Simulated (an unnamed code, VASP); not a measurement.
## BaO: VASP beside the unnamed code

Contents of POSCAR:

```
BaO
1.0
    0.0000000000      2.8273815352      2.8273815352
    2.8273815352      0.0000000000      2.8273815352
    2.8273815352      2.8273815352      0.0000000000
Ba O
1 1
Direct
    0.0000000000      0.0000000000      0.0000000000
    0.5000000000      0.5000000000      0.5000000000
```

File INCAR.step1:

```
SYSTEM = BaO
PREC = Accurate
ENCUT = 520
EDIFF = 1E-5
ISMEAR = 0
SIGMA = 0.01
LREAL = .FALSE.
LASPH = .TRUE.
NELM = 120
ALGO = Normal
ISIF = 2
LWAVE = .TRUE.
LCHARG = .FALSE.
GGA = PE
NBANDS = 15
GGA_COMPAT = .FALSE.
```

Contents of INCAR.step2:

```
SYSTEM = BaO
PREC = Accurate
ENCUT = 520
EDIFF = 1E-6
ISMEAR = 0
SIGMA = 0.01
LREAL = .FALSE.
LASPH = .TRUE.
NELM = 120
ALGO = Normal
ISIF = 2
LWAVE = .FALSE.
LCHARG = .FALSE.
GGA = PE
LHFCALC = .TRUE.
HFSCREEN = 0.2079
PRECFOCK = Normal
ISTART = 1
NBANDS = 15
GGA_COMPAT = .FALSE.
```

File KPOINTS:

```
Automatic mesh
0
G
  6 6 6
  0 0 0
```

Input for the unnamed code:

```yaml
crystal:
  lattice:
    - [0.0, 2.8273815352, 2.8273815352]
    - [2.8273815352, 0.0, 2.8273815352]
    - [2.8273815352, 2.8273815352, 0.0]
  atoms:
    - { symbol: Ba, position: [0.0, 0.0, 0.0] }
    - { symbol: O, position: [0.5, 0.5, 0.5] }
kpoints:
  mp_grid: { grid: [6, 6, 6] }
  band_path:
    path:
      - [0.0, 0.0, 0.0]
      - [0.5, 0.0, 0.5]
      - [0.625, 0.25, 0.625]
      - [0.375, 0.375, 0.75]
      - [0.5, 0.5, 0.5]
      - [0.5, 0.25, 0.75]
      - [0.0, 0.5, 0.5]
    npoints: 1
hamiltonian:
  xc: hse06
scf:
  occupations: { method: fixed }
  n_extra_bands: 4
output:
  forces: true
  stress: true
  eigenvalues: true
```

Change from the starting cell: hydrostatic strain +2.0%.

Alike in both runs: task single point; functional HSE06; k mesh 6 × 6 × 6; no spin polarisation.

|  | VASP | unnamed code |
| --- | --- | --- |
| version | VASP 6.6.1 | unnamed code |
| potentials or method | VASP PAW PBE potentials, release 64 (Ba_sv, O) | plane waves, PAW |
| plane-wave cutoff (eV) | 520 | 420 |
| occupations | gaussian, width 0.01 eV | fixed |
| valence electrons in the cell | 16 | 16 |

|  | VASP | unnamed code | unnamed code less VASP |
| --- | --- | --- | --- |
| gap on the k mesh at the Fermi level (eV) | 3.44 | 3.50 | +0.059 |
| pressure (GPa) | -3.0 | -4.3 | -1.25 |

The unnamed code's warnings: stress exchange threshold loose, stress scf threshold loose.

Spin-orbit coupling is off throughout.

How long it took:

- unnamed code: 25 s of wall time on 1 NVIDIA H100 GPU, with 2 threads of an AMD EPYC 7R13 (Zen 3).

Each time is that of a single run on a host shared with other jobs, which can slow it. A run may also have computed things that aren't shown. The unnamed code was a development build. These times show the scale of the cost.
